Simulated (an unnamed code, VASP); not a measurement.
One calculation of AlSiN, two programs

INCAR

```
SYSTEM = AlSiN
PREC     = Accurate       ! precision mode
ENCUT    = 1330           ! plane-wave cutoff, eV
EDIFF    = 1E-7           ! SCF threshold, eV
ISMEAR   = 0              ! smearing method
SIGMA    = 0.1            ! smearing width, eV
LREAL    = .FALSE.        ! projectors in reciprocal space
LASPH    = .TRUE.         ! aspherical terms in the spheres
NELM     = 120            ! most SCF steps
ALGO     = Normal         ! electronic algorithm
ISIF     = 3              ! what is computed and relaxed
LWAVE    = .FALSE.        ! write WAVECAR
LCHARG   = .FALSE.        ! write CHGCAR
GGA      = PE             ! functional
IBRION   = 2              ! ionic algorithm
NSW      = 90             ! ionic steps
EDIFFG   = -0.04          ! ionic threshold
GGA_COMPAT= .FALSE.      
NELMIN   = 4
```

File KPOINTS:

```
regular mesh
0
G
  6 6 6
  0 0 0
```

File POSCAR:

```
AlSiN
1.0
    3.3424458200      0.0000000000      0.0000000000
    0.0000000000      3.3654363400      0.0000000000
    0.0000000000      0.0000000000      3.3912082600
Al Si N
1 1 1
Direct
    0.5000000000      0.5000000000      0.0000000000
    0.0000000000      0.0000000000      0.0000000000
    0.5000000000      0.5000000000      0.5000000000
```

Input for the unnamed code:

```yaml
crystal:
  lattice:
    - [3.34244582, 0.0, 0.0]
    - [0.0, 3.36543634, 0.0]
    - [0.0, 0.0, 3.39120826]
  atoms:
    - { symbol: Al, position: [0.5, 0.5, 0.0] }
    - { symbol: Si, position: [0.0, 0.0, 0.0] }
    - { symbol: "N", position: [0.5, 0.5, 0.5] }
basis:
  ecutwfc: 420
kpoints:
  mp_grid: { grid: [6, 6, 6] }
hamiltonian:
  xc: pbe
scf:
  occupations: { method: gaussian, width: 0.1 }
  lower_state_search: "off"
output:
  forces: true
  stress: true
  eigenvalues: true
relax:
  adjacent_minimum: "off"
  f_tol: 0.04
  max_steps: 70
  cell: { stress_tol: 0.4 }
```

Change from the starting cell: species swapped into the TbCoC type (Pmmm, No. 47).

Alike in both runs: task relaxation of cell and atoms; functional PBE; k mesh 6 × 6 × 6; occupations gaussian, width 0.1 eV; no spin polarisation.

|  | VASP | unnamed code |
| --- | --- | --- |
| version | VASP 6.6.1 | unnamed code |
| potentials or method | VASP PAW PBE potentials, release 64 (Al, Si, N_h) | scalar-relativistic, plane waves, PAW |
| plane-wave cutoff (eV) | 1330 | 420 |
| valence electrons in the cell | 12 | 12 |

```tsv
	VASP	unnamed code	unnamed code less VASP
gap on the k mesh at the Fermi level, each at its own relaxed structure (eV)	none	none	-
relaxed volume (Å³/atom)	16.41	16.30	-0.112
relaxed length of the cell vector where the two differ most in proportion (Å)	3.707	3.433	-0.2740
```

A gap of «none» marks a metal or a gap that the smearing closes. One of these differences is far larger than is usual between the two programs; its cause wasn't traced.

Noted on VASP's run: the volume moved by over 15 %.

How long it took:

|  | unnamed code | VASP |
| --- | --- | --- |
| wall time | 51 s | not given |
| run on | 1 thread | 1 core |
| processor | Intel Xeon at 2.5 GHz (Skylake/Cascade Lake) | Intel Xeon Platinum 8488C (Sapphire Rapids) |
| launch command | `dft run input.yaml --threads 1 --pin off --max-ram 2560MiB --backend cpu --events-out ev --progress --plain --runs-dir out` | `mpirun -np 1 vasp_std > vasp.out` |

Each run was timed once on a shared host, so it is rough. The unnamed code's time covers its whole relaxation, of 11 steps. The unnamed code was a development build. These times show the scale of the cost.
